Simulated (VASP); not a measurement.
Here is a VASP 6.6.1 calculation.

INCAR

```
SYSTEM = Al3Bi2O
ALGO = Normal
EDIFF = 1E-7
EDIFFG = -0.08
ENCUT = 600
GGA = PE
IBRION = 2
ISIF = 3
ISMEAR = 0
LASPH = .True.
LCHARG = .False.
LREAL = .False.
LWAVE = .False.
NELM = 60
NSW = 36
PREC = Accurate
SIGMA = 0.2
```

File KPOINTS:

```
k-points
0
Gamma
  4 4 4
  0 0 0
```

The input POSCAR:

```
Al3Bi2O
1.0
    2.5593805300      1.4776590400      5.5383173900
   -2.5593805300      1.4776590400      5.5383173900
    0.0000000000     -2.9553180800      5.5383173900
Al Bi O
3 2 1
Direct
    0.7568927700      0.3960690200      0.7568927700
    0.7568927700      0.7568927700      0.3960690200
    0.3960690200      0.7568927700      0.7568927700
    0.4517320300      0.4517320300      0.4517320300
    0.1713956300      0.1713956300      0.1713956300
    0.9654871100      0.9654871100      0.9654871100
```

Potentials or basis: VASP PAW PBE potentials, release 64 (Al, Bi_d, O).

The run is started by

```bash
$ cat potpaw_PBE.64/Al/POTCAR potpaw_PBE.64/Bi_d/POTCAR potpaw_PBE.64/O/POTCAR > POTCAR
$ mpirun -np 1 vasp_std > vasp.out
```

Question: Predict the relaxed cell.

Answer: a = 5.771 Å, b = 5.771 Å, c = 5.771 Å, α = 58.63°, β = 58.63°, γ = 58.63°.

Question: Estimate the relaxed volume.

Answer: 21.94 Å³/atom.

Final structure:
```
Al Bi O
1.0
     2.82556    1.63134    4.76046
    -2.82556    1.63134    4.76046
     0.00000   -3.26267    4.76046
Al Bi O
3 2 1
Cartesian
  1.3276 -0.7665 9.2987
  0.0000 1.5330 9.2987
  -1.3276 -0.7665 9.2987
  0.0000 0.0000 6.1475
  0.0000 0.0000 2.5210
  0.0000 0.0000 13.3983
```

Caveat: the k points lie up to 0.34 Å⁻¹ apart in the final cell, too coarse for converged energies and pressures of a metal.

Timing: the PBE cell relaxation behind this (6 atoms in its input) took 21 min (wall time) on one MPI rank of Intel Xeon 6975P-C (Granite Rapids). The host was shared, so the time is rough.
